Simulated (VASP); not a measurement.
A run of VASP 6.6.1:

Contents of INCAR:

```
SYSTEM = AgAu
PREC = Accurate
ENCUT = 500
EDIFF = 1E-7
ISMEAR = 1
SIGMA = 0.05
LREAL = .FALSE.
LASPH = .TRUE.
NELM = 120
ALGO = Normal
ISIF = 8
LWAVE = .FALSE.
LCHARG = .FALSE.
IBRION = 2
NSW = 60
EDIFFG = -0.02
GGA_COMPAT = .FALSE.
NELMIN = 4
```

Contents of KPOINTS:

```
regular mesh
0
G
  10 10 10
  0 0 0
```

File POSCAR:

```
AgAu
1.0
    1.4575880000      0.8415390000      4.7306410000
   -1.4575880000      0.8415390000      4.7306410000
    0.0000000000     -1.6830770000      4.7306410000
Ag Au
1 1
Direct
    0.0000000000      0.0000000000      0.0000000000
    0.5000000000      0.5000000000      0.5000000000
```

Potentials or basis: VASP PAW LDA potentials, release 64 (Ag, Au).

Run with:

```bash
$ cat potpaw_LDA.64/Ag/POTCAR potpaw_LDA.64/Au/POTCAR > POTCAR
$ mpirun -np 1 vasp_std > vasp.out
```

Hardware: 1 thread of Intel(R) Xeon(R) Processor (Emerald Rapids), on a shared host.

Problem. Estimate the wall time of this run.

Solution. Wall time 8.6 min on 1 thread of Intel(R) Xeon(R) Processor (Emerald Rapids), on a shared host, peak memory 0.26 GiB. Counts: scf iterations 29, k points 116, ion steps 3.
